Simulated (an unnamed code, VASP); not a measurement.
Two plane-wave programs on TiW2N3

```
CELL_PARAMETERS angstrom
3.15337 0.00000 0.00000
-1.57668 2.73090 0.00000
0.00000 0.00000 9.26371
ATOMIC_POSITIONS crystal
Ti 0.33333 0.66667 0.00000
W 0.33333 0.66667 0.33333
W 0.33333 0.66667 0.66667
N 0.00000 0.00000 0.83333
N 0.00000 0.00000 0.16667
N 0.00000 0.00000 0.50000
```

Alike in both runs: task relaxation of cell and atoms; functional PBE; k mesh 6 × 6 × 2; occupations gaussian, width 0.1 eV; collinear spin.

```csv
,VASP,unnamed code
version,VASP 6.6.1,unnamed code
potentials or method,"VASP PAW PBE potentials, release 64 (Ti_sv, W_sv, N)","scalar-relativistic, plane waves, PAW"
plane-wave cutoff (eV),600,420
valence electrons in the cell,55,55
```

The unnamed code gave:

- gap on the k mesh at the Fermi level, each at its own relaxed structure (eV): none
- net moment per atom (μB): 0.00
- relaxed volume (Å³/atom): 10.14
- relaxed length of the cell vector where the two differ most in proportion (Å): 8.483

Question: Which values does VASP return?

Answer: gap on the k mesh at the Fermi level, each at its own relaxed structure (eV): none; net moment per atom (μB): 0.00; relaxed volume (Å³/atom): 10.16; relaxed length of the cell vector where the two differ most in proportion (Å): 8.492.

A gap of «none» marks a metal or a gap that the smearing closes. The unnamed code's warnings: seeded moment not kept.

The k mesh is coarse, so the values compare programs but aren't converged. Neither program's run includes spin-orbit coupling. Noted on VASP's run: the volume moved by over 15 %.

Cost of the runs:

|  | VASP | unnamed code |
| --- | --- | --- |
| wall time | not given | 120 s |
| run on | 1 core | 1 thread |
| processor | virtual AMD Turin | Intel Xeon at 2.5 GHz (Skylake/Cascade Lake) |
| launch command | `mpirun -np 1 vasp_std > vasp.out` | `dft run input.yaml --threads 1 --pin off --max-ram 2560MiB --backend cpu --events-out ev --progress --plain --runs-dir out` |

Each run was timed once on a host shared with other jobs, which can slow it. The unnamed code's time covers its whole relaxation, of 6 steps. The unnamed code was a development build.
